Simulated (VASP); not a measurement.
Runs of VASP 6.6.1 on Sc. The structure is that of space group Im-3m (No. 229), or close to it. The cells are those of the table. This isn't the form of Sc at room conditions, which is hcp.

```csv
task,cell,k mesh,cutoff (eV),gap on the mesh (eV),pressure (GPa),moment (μB)
relaxation of cell and atoms,"relaxed from a = 3.191 Å, angles 109.5°, 1 atom",12 × 12 × 12,600,none,0.0,0.00
single point,"a = 3.267 Å, angles 109.5°, 1 atom",14 × 14 × 14,520,none,(a),0.00
single point,"a = 3.141 Å, angles 109.5°, 1 atom",14 × 14 × 14,520,none,2.4,0.00
single point,"a = 3.184 Å, angles 109.5°, 1 atom",14 × 14 × 14,520,none,0.1,0.00
single point,"a = 3.307 Å, angles 109.5°, 1 atom",14 × 14 × 14,520,none,-4.9,0.00
single point,"a = 3.226 Å, angles 109.5°, 1 atom",14 × 14 × 14,520,none,(b),0.00
single point,"a = 3.184 Å, angles 109.5°, 1 atom",12 × 12 × 12,520,none,0.1,0.00
single point,"a = 3.097 Å, angles 109.5°, 1 atom",14 × 14 × 14,520,none,5.2,0.00
single point,"a = 3.051 Å, angles 109.5°, 1 atom",14 × 14 × 14,520,none,8.4,0.00
```

Alike in all rows: level PBE; potentials or basis VASP PAW PBE potentials, release 64 (Sc_sv); spin collinear; smearing fermi-dirac 0.05 eV.

**Question.** Fill in the values left out.

**Answer.** (a) -3.5; (b) -1.9.

Caveats: the cell stands under tension (at least some runs); the cell stands under pressure (at least some runs).

A gap of «none» marks levels without a gap at the run's occupations.

Wall time of the runs: PBE single point (8 runs), 2 to 5.7 min each; PBE cell relaxation, 2.6 min. They ran on one MPI rank of Intel Xeon 8259CL. Launch command: `mpirun -np 1 vasp_std > vasp.out`. Each time covers all that its run computed. The hosts were shared with other jobs.
